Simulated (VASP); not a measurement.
# HPbNO4 (P2_1/m) in VASP: electric field gradients with PBE

Aim: the electric field gradients of HPbNO4 with PBE.

All numbers are computed with VASP 6.6.1; they aren't measurements. Logs are shortened: lines on timing, memory, paths and dates and some standing lists are left out, and cuts for length are marked.

**1. The cell of the first run**

Symmetry: P2_1/m, No. 11, monoclinic system. The conventional cell has a = 6.859 Å, b = 4.229 Å, c = 8.026 Å, α = 90.00°, β = 114.99°, γ = 90.00°. Within 1.3 Å of H (site symmetry m) lie 1 O at 0.99 Å. Within 3.3 Å of Pb (site symmetry m) lie 8 O at 2.47 to 3.14 Å and 3 H at 2.95 Å and 1 N at 3.26 Å. N (site symmetry m) has 3 O at 1.24 to 1.28 Å within 1.7 Å. O (site symmetry m) has 1 H at 0.99 Å within 1.3 Å. Within 1.7 Å of O (site symmetry m) lie 1 N at 1.24 Å. O (site symmetry m) has 1 N at 1.27 Å within 1.7 Å. Within 1.7 Å of O (site symmetry m) lie 1 N at 1.28 Å.

**2. Electric field gradients, PBE**

Input file INCAR:

```
  PREC = Accurate
  ENCUT = 520
  EDIFF = 1E-8
  ISMEAR = -1
  SIGMA = 0.05
  LREAL = False
  LASPH = True
  NELM = 80
  ALGO = Normal
  ISIF = 2
  LWAVE = False
  LCHARG = False
  GGA = PE
  LEFG = True
  NBANDS = 57
```

Input file KPOINTS:

```
regular mesh
0
Gamma
  5 6 4
```

Input file POSCAR:

```
HPbNO4
1.0
    6.8587600000      0.0000000000     -0.0149100000
    0.0000000000      4.2286500000      0.0000000000
   -3.3751900000      0.0000000000      7.2819400000
H Pb N O
2 2 2 8
Direct
    0.2254900000      0.7500000000      0.5073000000
    0.7745100000      0.2500000000      0.4927000000
    0.3022900000      0.2500000000      0.2849400000
    0.6977100000      0.7500000000      0.7150600000
    0.2148400000      0.7500000000      0.8356700000
    0.7851600000      0.2500000000      0.1643300000
    0.3307800000      0.7500000000      0.4533800000
    0.4090900000      0.7500000000      0.8690100000
    0.1550800000      0.7500000000      0.9653700000
    0.0708300000      0.7500000000      0.6695500000
    0.6692200000      0.2500000000      0.5466100000
    0.5909100000      0.2500000000      0.1309900000
    0.8449200000      0.2500000000      0.0346300000
    0.9291700000      0.2500000000      0.3304500000
```

Potentials or basis: VASP PAW PBE potentials, release 64 (H, Pb_d, N, O).

Started as:

```console
$ cat potpaw_PBE.64/H/POTCAR potpaw_PBE.64/Pb_d/POTCAR potpaw_PBE.64/N/POTCAR potpaw_PBE.64/O/POTCAR > POTCAR
$ mpirun -np 1 vasp_std > vasp.out
```

OUTCAR:

```text
PREC = Accurate
   ENCUT = 520
   EDIFF = 1E-8
   ISMEAR = -1
   LREAL = False
   LASPH = True
   NELM = 80
   ISIF = 2
   GGA = PE

 ion  position               nearest neighbor table
   1  0.225  0.750  0.507-   7 0.99
   2  0.775  0.250  0.493-  11 0.99
   3  0.302  0.250  0.285-   7 2.47   7 2.47  11 2.51  14 2.73  12 2.74  13 2.92   4 3.98   4 3.98

   4  0.698  0.750  0.715-  11 2.47  11 2.47   7 2.51  10 2.73   8 2.74   9 2.92   3 3.98   3 3.98

   5  0.215  0.750  0.836-   8 1.24   9 1.27  10 1.28
   6  0.785  0.250  0.164-  12 1.24  13 1.27  14 1.28
   7  0.331  0.750  0.453-   1 0.99   3 2.47   3 2.47   4 2.51
   8  0.409  0.750  0.869-   5 1.24   4 2.74
   9  0.155  0.750  0.965-   5 1.27   4 2.92
  10  0.071  0.750  0.670-   5 1.28   4 2.73
  11  0.669  0.250  0.547-   2 0.99   4 2.47   4 2.47   3 2.51
  12  0.591  0.250  0.131-   6 1.24   3 2.74
  13  0.845  0.250  0.035-   6 1.27   3 2.92
  14  0.929  0.250  0.330-   6 1.28   3 2.73

  LATTYP: Found a simple monoclinic cell.
 ALAT       =     6.8587762061
 B/A-ratio  =     0.6165312693
 C/A-ratio  =     1.1701966915
 COS(beta)  =    -0.4224971836

  Lattice vectors:

 A1 = (   6.8587600000,   0.0000000000,  -0.0149100000)
 A2 = (   0.0000000000,   4.2286500000,   0.0000000000)
 A3 = (  -3.3751900000,   0.0000000000,   7.2819400000)

Analysis of symmetry for initial positions (statically):
=====================================================================
 Subroutine PRICEL returns:
 Original cell was already a primitive cell.

 Routine SETGRP: Setting up the symmetry group for a
 simple monoclinic supercell.

 Subroutine GETGRP returns: Found  2 space group operations
 (whereof  1 operations were pure point group operations)
 out of a pool of  4 trial point group operations.

The static configuration has the point symmetry C_1 .
 The point group associated with its full space group is C_1h.

Analysis of symmetry for dynamics (positions and initial velocities):
=====================================================================
 Subroutine PRICEL returns:
 Original cell was already a primitive cell.

 Routine SETGRP: Setting up the symmetry group for a
 simple monoclinic supercell.

 Subroutine GETGRP returns: Found  2 space group operations
 (whereof  1 operations were pure point group operations)
 out of a pool of  4 trial point group operations.

The dynamic configuration has the point symmetry C_1 .
 The point group associated with its full space group is C_1h.

 Subroutine INISYM returns: Found  2 space group operations
 (whereof  1 operations are pure point group operations),
 and found     1 'primitive' translations

----------------------------------------------------------------------------------------

                                     Primitive cell

  volume of cell :     210.9875

  direct lattice vectors                    reciprocal lattice vectors
     6.858760000  0.000000000 -0.014910000     0.145946003  0.000000000  0.067646189
     0.000000000  4.228650000  0.000000000     0.000000000  0.236482092  0.000000000
    -3.375190000  0.000000000  7.281940000     0.000298829  0.000000000  0.137464550

  length of vectors
     6.858776206  4.228650000  8.026117224     0.160860942  0.236482092  0.137464875

  position of ions in fractional coordinates (direct lattice)
     0.225490000  0.750000000  0.507300000
     0.774510000  0.250000000  0.492700000
     0.302290000  0.250000000  0.284940000
     0.697710000  0.750000000  0.715060000
     0.214840000  0.750000000  0.835670000
     0.785160000  0.250000000  0.164330000
     0.330780000  0.750000000  0.453380000
     0.409090000  0.750000000  0.869010000
     0.155080000  0.750000000  0.965370000
     0.070830000  0.750000000  0.669550000
     0.669220000  0.250000000  0.546610000
     0.590910000  0.250000000  0.130990000
     0.844920000  0.250000000  0.034630000
     0.929170000  0.250000000  0.330450000

[... 121 lines left out ...]
  volume of cell :      210.99
 maximum number of plane-waves:      5716
 NGX is ok and might be reduce to    54

 number of electron      87.9999984 magnetization

 Free energy of the ion-electron system (eV)
  ---------------------------------------------------
  ext. energy  EPLUGINS =         0.00000000
  ---------------------------------------------------
  free energy    TOTEN  =       -81.10801141 eV

  energy without entropy =      -81.10801141  energy(sigma->0) =      -81.10801141

 E-fermi :   1.6077     XC(G=0):  -8.3888

 val. band max:        0.4682960318   @ k =   0.4000   0.0000   0.5000
 cond. band min:       3.5325669806   @ k =  -0.0000   0.3333   0.5000
 fundamental gap:      3.0642709488
 Fermi energy:         1.6076769490

 k-point     1 :       0.0000    0.0000    0.0000
  band No.  band energies     occupation
      1     -25.1435      2.00000
      2     -25.1058      2.00000
      3     -19.8221      2.00000
      4     -19.7400      2.00000
      5     -19.4606      2.00000
      6     -19.4056      2.00000
[... 1405 lines left out ...]
     55       9.3570      0.00000
     56      10.1575      0.00000

 [... further k-points ...]

 [bands above 56 left out]

------------------------ aborting loop because EDIFF is reached ----------------------------------------

  FORCE on cell =-STRESS in cart. coord.  units (eV):
  Direction    XX          YY          ZZ          XY          YZ          ZX
  --------------------------------------------------------------------------------------
  -------------------------------------------------------------------------------------
  Total        1.4399559     -0.2295741      1.0381269      0.0000000      0.0000000     -0.0385953
  in kB       10.9346064     -1.7433187      7.8832337      0.0000000      0.0000000     -0.2930814
  external PRESSURE =       5.6915072 kB  Pullay stress =       0.0000000 kB

 VOLUME and BASIS-vectors are now :
 -----------------------------------------------------------------------------
  energy-cutoff  :      520.00
  volume of cell :      210.99
      direct lattice vectors                 reciprocal lattice vectors
     6.858760000  0.000000000 -0.014910000     0.145946003  0.000000000  0.067646189
     0.000000000  4.228650000  0.000000000     0.000000000  0.236482092  0.000000000
    -3.375190000  0.000000000  7.281940000     0.000298829  0.000000000  0.137464550

 POSITION                                       TOTAL-FORCE (eV/Angst)
 -----------------------------------------------------------------------------------
     -0.16565      3.17149      3.69077        -0.091573      0.000000      0.036432
      3.64922      1.05716      3.57626         0.093847      0.000000     -0.037507
      1.11161      1.05716      2.07041         0.009570      0.000000     -0.008669
      2.37196      3.17149      5.19662        -0.009470      0.000000      0.008386
     -1.34701      3.17149      6.08210        -0.089135      0.000000     -0.021235
      4.83058      1.05716      1.18493         0.089076      0.000000      0.021353
      0.73850      3.17149      3.29655         0.074408      0.000000     -0.031091
     -0.12722      3.17149      6.32198         0.457372      0.000000      0.076258
     -2.19465      3.17149      7.02745        -0.240891      0.000000      0.260565
     -1.77405      3.17149      4.87457        -0.113663      0.000000     -0.314205
      2.74511      1.05716      3.97040        -0.076842      0.000000      0.032578
      3.61079      1.05716      0.94505        -0.457326      0.000000     -0.076305
      5.67822      1.05716      0.23958         0.240927      0.000000     -0.260672
      5.25762      1.05716      2.39246         0.113700      0.000000      0.314112
 -----------------------------------------------------------------------------------
    total drift:                               -0.000000     -0.000000      0.000001

  FREE ENERGIE OF THE ION-ELECTRON SYSTEM (eV)
  ---------------------------------------------------
  free  energy   TOTEN  =       -81.1080114127 eV

  energy  without entropy=      -81.1080114126  energy(sigma->0) =      -81.10801141

 Electric field gradients (V/A^2)
---------------------------------------------------------------------
 ion       V_xx      V_yy      V_zz      V_xy      V_xz      V_yz
---------------------------------------------------------------------
   1      27.669   -17.777    -9.891    -0.000   -19.591    -0.000
   2      27.683   -17.785    -9.898    -0.000   -19.597    -0.000
   3     111.618   -48.800   -62.817    -0.000   -77.136     0.000
   4     111.607   -48.777   -62.830     0.000   -77.126    -0.000
   5       0.704    -6.141     5.438     0.000     0.243    -0.000
   6       0.704    -6.141     5.438     0.000     0.243    -0.000
   7      64.175   -31.564   -32.611    -0.000   -52.085    -0.000
   8     193.712    -8.023  -185.689    -0.000    69.250     0.000
   9      -7.830   -26.445    34.275    -0.000  -199.799    -0.000
  10    -122.393   -45.876   168.269     0.000   124.585     0.000
  11      64.174   -31.561   -32.613    -0.000   -52.072     0.000
  12     193.711    -8.022  -185.690    -0.000    69.251    -0.000
  13      -7.831   -26.446    34.276    -0.000  -199.798    -0.000
  14    -122.396   -45.873   168.269    -0.000   124.587    -0.000
---------------------------------------------------------------------

 Electric field gradients after diagonalization (V/A^2)
 (convention: |V_zz| > |V_xx| > |V_yy|)
----------------------------------------------------------------------
 ion       V_xx      V_yy      V_zz     asymmetry (V_yy - V_xx)/ V_zz
----------------------------------------------------------------------
   1     -18.250   -17.777    36.027       0.013
   2     -18.258   -17.785    36.043       0.013
   3     -92.034   -48.800   140.834       0.307
   4     -92.039   -48.777   140.817       0.307
   5       5.450     0.691    -6.141       0.775
   6       5.450     0.691    -6.141       0.775
   7     -55.315   -31.564    86.879       0.273
   8    -197.934    -8.023   205.956       0.922
   9    -187.682   -26.445   214.127       0.753
  10    -168.485   -45.876   214.360       0.572
  11     -55.307   -31.561    86.868       0.273
  12    -197.935    -8.022   205.956       0.922
  13    -187.682   -26.446   214.127       0.753
  14    -168.488   -45.873   214.361       0.572
----------------------------------------------------------------------

           NMR quadrupolar parameters

 Cq : quadrupolar parameter    Cq=e*Q*V_zz/h
 eta: asymmetry parameters     (V_yy - V_xx)/ V_zz
 Q  : nuclear electric quadrupole moment in mb (millibarn)
----------------------------------------------------------------------
 ion       Cq(MHz)       eta       Q (mb)
----------------------------------------------------------------------
   1       0.087       0.013       1.000
   2       0.087       0.013       1.000
   3       0.341       0.307       1.000
   4       0.340       0.307       1.000
   5      -0.015       0.775       1.000
   6      -0.015       0.775       1.000
   7       0.210       0.273       1.000
   8       0.498       0.922       1.000
   9       0.518       0.753       1.000
  10       0.518       0.572       1.000
  11       0.210       0.273       1.000
  12       0.498       0.922       1.000
  13       0.518       0.753       1.000
  14       0.518       0.572       1.000
----------------------------------------------------------------------
```

It took 18 min on 1 thread of Intel Xeon 8481C, shared host; peak memory 0.59 GiB.

Results:

| Property | Result |
| --- | --- |
| Free energy | -81.1080 eV |
| Pressure | 0.6 GPa |
| Largest force | 0.464 eV/Å |
| Band gap on the k mesh | 3.06 eV (least direct gap 3.27 eV) |
| Largest electric field gradient by atom | H +36.0; Pb +140.8; N -6.1; O +86.9, +206.0, +214.1, +214.4 (each value once) V/Å² |

Forces in eV/Å, atoms in the order of the input:
```
H   -0.092  0.000  0.036
H    0.094  0.000 -0.038
Pb   0.010  0.000 -0.009
Pb  -0.009  0.000  0.008
N   -0.089  0.000 -0.021
N    0.089  0.000  0.021
O    0.074  0.000 -0.031
O    0.457  0.000  0.076
O   -0.241  0.000  0.261
O   -0.114  0.000 -0.314
O   -0.077  0.000  0.033
O   -0.457  0.000 -0.076
O    0.241  0.000 -0.261
O    0.114  0.000  0.314
```

Electric field gradients, principal values (V/Å²):
| atom | least | middle | greatest (by size) |
| --- | --- | --- | --- |
| 1 H | -17.777 | -18.250 | 36.027 |
| 2 H | -17.785 | -18.258 | 36.043 |
| 3 Pb | -48.800 | -92.034 | 140.834 |
| 4 Pb | -48.777 | -92.039 | 140.817 |
| 5 N | 0.691 | 5.450 | -6.141 |
| 6 N | 0.691 | 5.450 | -6.141 |
| 7 O | -31.564 | -55.315 | 86.879 |
| 8 O | -8.023 | -197.934 | 205.956 |
| 9 O | -26.445 | -187.682 | 214.127 |
| 10 O | -45.876 | -168.485 | 214.360 |
| 11 O | -31.561 | -55.307 | 86.868 |
| 12 O | -8.022 | -197.935 | 205.956 |
| 13 O | -26.446 | -187.682 | 214.127 |
| 14 O | -45.873 | -168.488 | 214.361 |

Caveat: the standard files for N, O and F lose accuracy on very short bonds; without QUAD_EFG the Cq values of the log hold for a quadrupole moment of 1 mb, not for the nuclei; spin-orbit coupling is left out, which moves the levels of the heavy elements. A k mesh can miss the band edges.
